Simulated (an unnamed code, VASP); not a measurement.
**Two plane-wave programs on Sn3GeO4**

```
Sn Ge O
1.0
     2.71627   -2.70865    0.00000
     2.71627    2.70865    0.00000
    -0.09982    0.00000    9.87555
Sn Ge O
3 1 4
Direct
  0.25673 0.25673 0.87408
  0.25005 0.25005 0.35823
  0.75218 0.75218 0.63667
  0.70867 0.70867 0.13954
  0.27063 0.75358 0.24059
  0.75427 0.25388 0.75515
  0.25388 0.75427 0.75515
  0.75358 0.27063 0.24059
```

Alike in both runs: functional PBE; k mesh 8 × 8 × 4; occupations gaussian, width 0.02 eV; no spin polarisation.

The unnamed code relaxed the structure, and its values are those at the end. VASP's run is a single point on that final structure, the one shown.

```csv
,VASP,unnamed code
version,VASP 6.6.1,unnamed code
potentials or method,"VASP PAW PBE potentials, release 64 (Sn_d, Ge_d, O)","scalar-relativistic, plane waves, PAW"
plane-wave cutoff (eV),520,420
valence electrons in the cell,80,80
```

```tsv
	VASP	unnamed code	unnamed code less VASP
gap on the k mesh at the Fermi level (eV)	0.88	0.88	-0.001
least direct gap on the mesh (eV)	1.68	1.71	+0.034
pressure (GPa)	0.2	0.0	-0.18
rms of the force components (eV/Å)	0.030	0.002	-0.0273
```

With one functional, cell and mesh, what is left measures potentials, basis and numerics.

Time and hardware:

|  | unnamed code | VASP |
| --- | --- | --- |
| wall time | 16 s | not given |
| run on | 4 threads | 4 cores (one MPI rank each) |
| processor | Intel Xeon 6975P-C (Granite Rapids) | Intel Xeon Platinum 8375C (Ice Lake) |
| launch command | `dft run input.yaml --threads 4 --pin off --max-ram 8192MiB --backend cpu --events-out ev --progress --plain --runs-dir out` | `mpirun -np 4 vasp_std > vasp.out` |

Each run was timed once on a shared host, so it is rough. The unnamed code's time covers its whole relaxation, of 2 steps. The unnamed code was a development build. These times show the scale of the cost.
